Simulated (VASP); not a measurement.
# CaC4O4 (I4_1/amd) in VASP: single point with PBE+D3(BJ)

Aim: the single point of CaC4O4 with PBE+D3(BJ).

Everything below comes from runs of VASP 6.6.1. Logs are shortened: lines on timing, memory, paths and dates and some standing lists are left out, and cuts for length are marked.

## Step 1: The cell of the first run

Symmetry: I4_1/amd, No. 141, tetragonal system. The conventional cell has a = 6.908 Å, b = 6.908 Å, c = 10.312 Å, α = 90.00°, β = 90.00°, γ = 90.00°. Within 3.2 Å of Ca (site symmetry -4m2) lie 8 O at 2.35 to 2.74 Å and 2 C at 3.11 Å. Within 1.6 Å of C (site symmetry 2mm) lie 2 C at 1.22 to 1.44 Å. C (site symmetry 2mm) has 2 O at 1.26 Å and 1 C at 1.44 Å within 1.7 Å. Within 1.7 Å of O (site symmetry m) lie 1 C at 1.26 Å.

## Step 2: Single point, PBE+D3(BJ)

Contents of INCAR:

```
PREC     = Accurate       # precision mode
ENCUT    = 520            # plane-wave cutoff, eV
EDIFF    = 1E-6           # SCF threshold, eV
ISMEAR   = 0              # smearing method
SIGMA    = 0.02           # smearing width, eV
LREAL    = Auto         
LASPH    = True           # aspherical terms in the spheres
NELM     = 80             # most SCF steps
ALGO     = Normal         # electronic algorithm
ISIF     = 2              # what is computed and relaxed
LWAVE    = False          # write WAVECAR
LCHARG   = False          # write CHGCAR
GGA      = PE             # functional
IVDW     = 12             # dispersion correction
NBANDS   = 65             # bands
```

Contents of KPOINTS:

```
Automatic mesh
0
Gamma
  6 6 6
```

Contents of POSCAR:

```
CaC4O4
1.0
   -3.4538305319      3.4538305319      5.1562399694
    3.4538305319     -3.4538305319      5.1562399694
    3.4538305319      3.4538305319     -5.1562399694
Ca C O
2 8 8
Direct
    0.5000000000      0.5000000000      0.0000000000
    0.2500000000      0.7500000000      0.5000000000
    0.0589215167      0.0589215167      0.0000000000
    0.8089215167      0.3089215167      0.5000000000
    0.6910784833      0.1910784833      0.5000000000
    0.9410784833      0.9410784833      0.0000000000
    0.1986445448      0.1986445448      0.0000000000
    0.9486445448      0.4486445448      0.5000000000
    0.5513554552      0.0513554552      0.5000000000
    0.8013554552      0.8013554552      0.0000000000
    0.2574172683      0.4180660144      0.1606487461
    0.1680660144      0.5074172683      0.6606487461
    0.8467685222      0.5074172683      0.3393512539
    0.2574172683      0.0967685222      0.8393512539
    0.4925827317      0.8319339856      0.3393512539
    0.5819339856      0.7425827317      0.8393512539
    0.9032314778      0.7425827317      0.1606487461
    0.4925827317      0.1532314778      0.6606487461
```

Potentials or basis: VASP PAW PBE potentials, release 64 (Ca_sv, C, O).

Launch:

```sh
cat potpaw_PBE.64/Ca_sv/POTCAR potpaw_PBE.64/C/POTCAR potpaw_PBE.64/O/POTCAR > POTCAR
mpirun -np 1 vasp_std > vasp.out
```

OUTCAR:

```text
PREC = Accurate
   ENCUT = 520
   EDIFF = 1E-6
   ISMEAR = 0
   LREAL = Auto
   LASPH = True
   NELM = 80
   ISIF = 2
   GGA = PE
   IVDW = 12
 IVDW          = 12

 ion  position               nearest neighbor table
   1  0.500  0.500  0.000-  13 2.35  18 2.35  15 2.35  12 2.35
   2  0.250  0.750  0.500-  14 2.35  17 2.35  16 2.35  11 2.35
   3  0.059  0.059  0.000-   6 1.22   7 1.44
   4  0.809  0.309  0.500-   5 1.22   8 1.44
   5  0.691  0.191  0.500-   4 1.22   9 1.44
   6  0.941  0.941  0.000-   3 1.22  10 1.44
   7  0.199  0.199  0.000-  11 1.26  14 1.26   3 1.44
   8  0.949  0.449  0.500-  12 1.26  13 1.26   4 1.44
   9  0.551  0.051  0.500-  15 1.26  18 1.26   5 1.44
  10  0.801  0.801  0.000-  16 1.26  17 1.26   6 1.44
  11  0.257  0.418  0.161-   7 1.26   2 2.35
  12  0.168  0.507  0.661-   8 1.26   1 2.35
  13  0.847  0.507  0.339-   8 1.26   1 2.35
  14  0.257  0.097  0.839-   7 1.26   2 2.35
  15  0.493  0.832  0.339-   9 1.26   1 2.35
  16  0.582  0.743  0.839-  10 1.26   2 2.35
  17  0.903  0.743  0.161-  10 1.26   2 2.35
  18  0.493  0.153  0.661-   9 1.26   1 2.35

  LATTYP: Found a body centered tetragonal cell.
 ALAT       =     6.9076610638
 C/A-ratio  =     1.4929047392

  Lattice vectors:

 A1 = (  -3.4538305319,   3.4538305319,   5.1562399694)
 A2 = (   3.4538305319,  -3.4538305319,   5.1562399694)
 A3 = (   3.4538305319,   3.4538305319,  -5.1562399694)

Analysis of symmetry for initial positions (statically):
=====================================================================
 Subroutine PRICEL returns:
 Original cell was already a primitive cell.

 Routine SETGRP: Setting up the symmetry group for a
 body centered tetragonal supercell.

 Subroutine GETGRP returns: Found 16 space group operations
 (whereof  8 operations were pure point group operations)
 out of a pool of 16 trial point group operations.

The static configuration has the point symmetry D_2d.
 The point group associated with its full space group is D_4h.

Analysis of symmetry for dynamics (positions and initial velocities):
=====================================================================
 Subroutine PRICEL returns:
 Original cell was already a primitive cell.

 Routine SETGRP: Setting up the symmetry group for a
 body centered tetragonal supercell.

 Subroutine GETGRP returns: Found 16 space group operations
 (whereof  8 operations were pure point group operations)
 out of a pool of 16 trial point group operations.

The dynamic configuration has the point symmetry D_2d.
 The point group associated with its full space group is D_4h.

 Subroutine INISYM returns: Found 16 space group operations
 (whereof  8 operations are pure point group operations),
 and found     1 'primitive' translations

----------------------------------------------------------------------------------------

                                     Primitive cell

  volume of cell :     246.0340

  direct lattice vectors                    reciprocal lattice vectors
    -3.453830532  3.453830532  5.156239969     0.000000000  0.144766802  0.096969886
     3.453830532 -3.453830532  5.156239969     0.144766802  0.000000000  0.096969886
     3.453830532  3.453830532 -5.156239969     0.144766802  0.144766802  0.000000000

  length of vectors
     7.102443334  7.102443334  7.102443334     0.174242893  0.174242893  0.204731174

  position of ions in fractional coordinates (direct lattice)
     0.500000000  0.500000000  0.000000000
     0.250000000  0.750000000  0.500000000
     0.058921517  0.058921517  0.000000000
     0.808921517  0.308921517  0.500000000
     0.691078483  0.191078483  0.500000000
     0.941078483  0.941078483  0.000000000
[... 10 lines left out ...]
     0.903231478  0.742582732  0.160648746
     0.492582732  0.153231478  0.660648746

  ion indices of the primitive-cell ions
   primitive index   ion index
                 1           1
                 2           2
                 3           3
                 4           4
                 5           5
                 6           6
[... 10 lines left out ...]
                17          17
                18          18

----------------------------------------------------------------------------------------

 KPOINTS: Automatic mesh

Automatic generation of k-mesh.
 Grid dimensions read from file:
 generate k-points for:    6    6    6

 Generating k-lattice:

  Cartesian coordinates                     Fractional coordinates (reciprocal lattice)
     0.000000000  0.024127800  0.016161648     0.166666667  0.000000000  0.000000000
     0.024127800  0.000000000  0.016161648     0.000000000  0.166666667  0.000000000
     0.024127800  0.024127800  0.000000000     0.000000000  0.000000000  0.166666667

  Length of vectors
     0.029040482  0.029040482  0.034121862

  Shift w.r.t. Gamma in fractional coordinates (k-lattice)
     0.000000000  0.000000000  0.000000000

 Subroutine IBZKPT returns following result:
 ===========================================

 Found     30 irreducible k-points:

 Following reciprocal coordinates:
            Coordinates               Weight
  0.000000  0.000000  0.000000      1.000000
  0.166667  0.000000 -0.000000      8.000000
  0.333333  0.000000  0.000000      8.000000
  0.500000  0.000000 -0.000000      4.000000
  0.166667  0.166667 -0.000000      8.000000
  0.333333  0.166667 -0.000000     16.000000
[... 16 lines left out ...]
 -0.333333 -0.333333  0.166667      8.000000
 -0.166667 -0.333333  0.166667      8.000000
 [... further k-points ...]
   k-points           NKPTS =     30   k-points in BZ     NKDIM =     30   number of bands    NBANDS=     65
   number of dos      NEDOS =    301   number of ions     NIONS =     18
   total plane-waves  NPLWV = 157464
   dimension x,y,z NGX =    54 NGY =   54 NGZ =   54
   dimension x,y,z NGXF=   108 NGYF=  108 NGZF=  108
   ions per type =               2   8   8
   NGX,Y,Z   is equivalent  to a cutoff of  12.64, 12.64, 12.64 a.u.
   NGXF,Y,Z  is equivalent  to a cutoff of  25.28, 25.28, 25.28 a.u.
 SYSTEM =  unknown system
   PREC   = accura    normal or accurate (medium, high low for compatibility)
   ISTART =      0    job   : 0-new  1-cont  2-samecut
   ICHARG =      2    charge: 1-file 2-atom 10-const
   ISPIN  =      1    spin polarized calculation?
   LNONCOLLINEAR =      F non collinear calculations
   LSORBIT =      F    spin-orbit coupling
   LASPH  =      T    aspherical Exc in radial PAW
   ENCUT  =  520.0 eV  38.22 Ry    6.18 a.u.  13.21 13.21 13.21*2*pi/ulx,y,z
   NELM   =     80;   NELMIN=  2; NELMDL= -5     # of ELM steps
   EDIFF  = 0.1E-05   stopping-criterion for ELM
   LREAL  =      T    real-space projection
   EDIFFG = 0.1E-04   stopping-criterion for IOM
   NSW    =      0    number of steps for IOM
   IBRION =     -1    ionic relax: 0-MD 1-quasi-New 2-CG
   NFREE  =      0    steps in history (QN), initial steepest desc. (CG)
   ISIF   =      2    stress and relaxation
   ISYM   =      2    0-nonsym 1-usesym 2-fastsym
   POTIM  = 0.5000    time-step for ionic-motion
   TEBEG  =    0.0;   TEEND  =   0.0 temperature during run
   PSTRESS=    0.0 pullay stress
   NELECT =     100.0000    total number of electrons
   NUPDOWN=      -1.0000    fix difference up-down
   EMIN   =  10.00;   EMAX   =-10.00  energy-range for DOS
   EFERMI =   0.00;   METHOD = LEGACY
   ISMEAR =     0;   SIGMA  =   0.02  broadening in eV -4-tet -1-fermi 0-gaus
   EFERMI_NEDOS =   21; number of points for ismear=-14 and -15
   IALGO  =     38    algorithm
   IMIX   =      4    mixing-type and parameters
     AMIX     =   0.40;   BMIX     =  1.00
     AMIX_MAG =   1.60;   BMIX_MAG =  1.00
  volume/ion in A,a.u.               =      13.67        92.24
  Fermi-wavevector in a.u.,A,eV,Ry     =   1.212671  2.291617 20.008343  1.470572
  Thomas-Fermi vector in A             =   2.348148
   LORBIT       =      0    0 simple, 1 ext, 2 COOP (PROOUT), +10 PAW based schemes
   GGA     = PE    functional components
   LHFCALC =     F    Hartree Fock is set to
   AEXX    =    0.0000 exact exchange contribution
   IVDW    =    12    specifies the selected vdW correction
   LEPSILON=     F    determine dielectric tensor
   LRPA    =     F    only Hartree local field effects (RPA)
 non-spin polarized calculation
 Gauss-broadening in eV      SIGMA  =   0.02
  energy-cutoff  :      520.00
  volume of cell :      246.03
 maximum number of plane-waves:      6654
 NGX is ok and might be reduce to    54

 number of electron     100.0000000 magnetization

 number of electron      99.9999992 magnetization

 Free energy of the ion-electron system (eV)
  ---------------------------------------------------
  ext. energy  EPLUGINS =         0.00000000
  ---------------------------------------------------
  free energy    TOTEN  =      -138.06990073 eV

  energy without entropy =     -138.06990073  energy(sigma->0) =     -138.06990073

 E-fermi :  -0.3969     XC(G=0):  -8.6395

 val. band max:       -0.6240152103   @ k =  -0.1667   0.1667   0.1667
 cond. band min:       3.1563514112   @ k =   0.5000   0.5000   0.5000
 fundamental gap:      3.7803666215
 Fermi energy:        -0.3968866927

 k-point     1 :       0.0000    0.0000    0.0000
  band No.  band energies     occupation
      1     -38.4338      2.00000
      2     -38.4294      2.00000
      3     -21.4065      2.00000
      4     -21.3763      2.00000
      5     -21.3427      2.00000
      6     -21.2904      2.00000
[... 54 lines left out ...]
     61       7.2149      0.00000
     62       7.4423      0.00000

 k-point     2 :       0.1667    0.0000   -0.0000
  band No.  band energies     occupation
      1     -38.4336      2.00000
      2     -38.4296      2.00000
      3     -21.4142      2.00000
      4     -21.3849      2.00000
      5     -21.3546      2.00000
      6     -21.3012      2.00000
[... 54 lines left out ...]
     61       7.1784      0.00000
     62       7.4368      0.00000

 k-point     3 :       0.3333    0.0000    0.0000
  band No.  band energies     occupation
      1     -38.4330      2.00000
      2     -38.4301      2.00000
      3     -21.4366      2.00000
      4     -21.4055      2.00000
      5     -21.3735      2.00000
      6     -21.3126      2.00000
[... 1354 lines left out ...]
     61       7.1748      0.00000
     62       7.3371      0.00000

 k-point    24 :      -0.1667   -0.3333    0.1667
  band No.  band energies     occupation
      1     -38.4331      2.00000
      2     -38.4301      2.00000
      3     -21.4151      2.00000
      4     -21.3895      2.00000
      5     -21.3430      2.00000
      6     -21.3068      2.00000
[... 54 lines left out ...]
     61       7.1863      0.00000
     62       7.2925      0.00000

 [... further k-points ...]

 [bands above 62 left out]

------------------------ aborting loop because EDIFF is reached ----------------------------------------

 Edisp (eV)   -1.91576

 E8    (eV) :    -0.6362

  FORCE on cell =-STRESS in cart. coord.  units (eV):
  Direction    XX          YY          ZZ          XY          YZ          ZX
  --------------------------------------------------------------------------------------
  -------------------------------------------------------------------------------------
  Total       1.10064     1.10064     0.49642     0.00000     0.00000     0.00000
  in kB       7.16738     7.16738     3.23267     0.00000     0.00000     0.00000
  external pressure =        5.86 kB  Pullay stress =        0.00 kB

 VOLUME and BASIS-vectors are now :
 -----------------------------------------------------------------------------
  energy-cutoff  :      520.00
  volume of cell :      246.03
      direct lattice vectors                 reciprocal lattice vectors
    -3.453830532  3.453830532  5.156239969     0.000000000  0.144766802  0.096969886
     3.453830532 -3.453830532  5.156239969     0.144766802  0.000000000  0.096969886
     3.453830532  3.453830532 -5.156239969     0.144766802  0.144766802  0.000000000

 POSITION                                       TOTAL-FORCE (eV/Angst)
 -----------------------------------------------------------------------------------
      0.00000      0.00000      5.15624         0.000000     -0.000000      0.000000
      3.45383     -0.00000      2.57812         0.000000     -0.000000      0.000000
      0.00000      0.00000      0.60763         0.000000     -0.000000      0.088376
     -0.00000      3.45383      3.18575         0.000000     -0.000000      0.088376
      0.00000      3.45383      1.97049         0.000000     -0.000000     -0.088376
      0.00000      0.00000      9.70485         0.000000     -0.000000     -0.088376
[... 10 lines left out ...]
      0.00000      1.10971      7.65787         0.000000      0.256959     -0.131065
      1.10971      3.45383     -0.07649         0.256959     -0.000000     -0.131065
 -----------------------------------------------------------------------------------
    total drift:                               -0.000000     -0.000000      0.000000

  FREE ENERGIE OF THE ION-ELECTRON SYSTEM (eV)
  ---------------------------------------------------
  free  energy   TOTEN  =      -139.9856571987 eV

  energy  without entropy=     -139.9856571987  energy(sigma->0) =     -139.98565720
```

Wall time 19 min (1 thread of Intel Xeon Platinum 8259CL at 2.50GHz (Skylake/Cascade Lake), shared host); peak memory 0.55 GiB.

Results:

```
Free energy                : -139.9857 eV
Pressure                   : 0.6 GPa
Largest force              : 0.288 eV/Å
Band gap on the k mesh     : 3.78 eV (least direct gap 3.84 eV)
Dispersion energy per atom : -0.106 eV
```

Forces in eV/Å, atoms in the order of the input:
```
Ca   0.000  0.000  0.000
Ca   0.000  0.000  0.000
C    0.000  0.000  0.088
C    0.000  0.000  0.088
C    0.000  0.000 -0.088
C    0.000  0.000 -0.088
C    0.000  0.000 -0.277
C    0.000  0.000 -0.277
C    0.000  0.000  0.277
C    0.000  0.000  0.277
O    0.257  0.000  0.131
O    0.000  0.257  0.131
O    0.000 -0.257  0.131
O   -0.257  0.000  0.131
O   -0.257  0.000 -0.131
O    0.000 -0.257 -0.131
O    0.000  0.257 -0.131
O    0.257  0.000 -0.131
```

A k mesh can miss the band edges.
